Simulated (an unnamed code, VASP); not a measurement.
**Two plane-wave programs on Hf**

INCAR

```
ALGO = Normal ; EDIFF = 1E-6
ENCUT = 520 ; ISIF = 2
ISMEAR = -1 ; LASPH = True
LCHARG = False ; LREAL = False
LWAVE = False ; NBANDS = 11
NELM = 60 ; PREC = Accurate
SIGMA = 0.1
```

Contents of KPOINTS:

```
k-points
0
Gamma
  13 13 13
```

The input POSCAR:

```
Hf
1.0
    2.8239663908      0.0000000000      0.0000000000
    0.0000000000      2.8239663908      0.0000000000
    0.0000000000      0.0000000000      2.8239663908
Hf
1
Direct
    0.0000000000      0.0000000000      0.0000000000
```

Input for the unnamed code:

```yaml
crystal:
  lattice:
    - [2.8239663908, 0.0, 0.0]
    - [0.0, 2.8239663908, 0.0]
    - [0.0, 0.0, 2.8239663908]
  atoms:
    - { symbol: Hf, position: [0.0, 0.0, 0.0] }
hamiltonian:
  xc: lda
  pseudopotentials:
    kind: paw
    paw:
      Hf: "pseudopotentials/Hf.paw"
basis:
  ecutwfc: 420
  fft_grid_basis: typed
kpoints:
  mp_grid: { grid: [13, 13, 13], shift: [0, 0, 0] }
magnetization:
  spin_polarized: false
scf:
  occupations: { method: fermi_dirac, width: 0.1 }
  lower_state_search: "off"
output:
  stress: true
```

Alike in both runs: task single point; functional LDA; k mesh 13 × 13 × 13; occupations fermi-dirac, width 0.1 eV; no spin polarisation.

```csv
,VASP,unnamed code
version,VASP 6.6.1,unnamed code
potentials or method,"VASP PAW LDA potentials, release 64 (Hf_pv), cutoff 520 eV","plane waves (420 eV) with PAW, scalar-relativistic"
valence electrons in the cell,10,26
```

```csv
,VASP,unnamed code,unnamed code less VASP
pressure (GPa),0.2,0.3,+0.02
```

LDA's correlation is that of Perdew and Zunger in VASP and of Perdew and Wang (1992) in the unnamed code. VASP's potentials hold 10 valence electrons a cell and the unnamed code's 26, so a difference there can come from the potentials and not from the codes.

Neither program's run includes spin-orbit coupling.
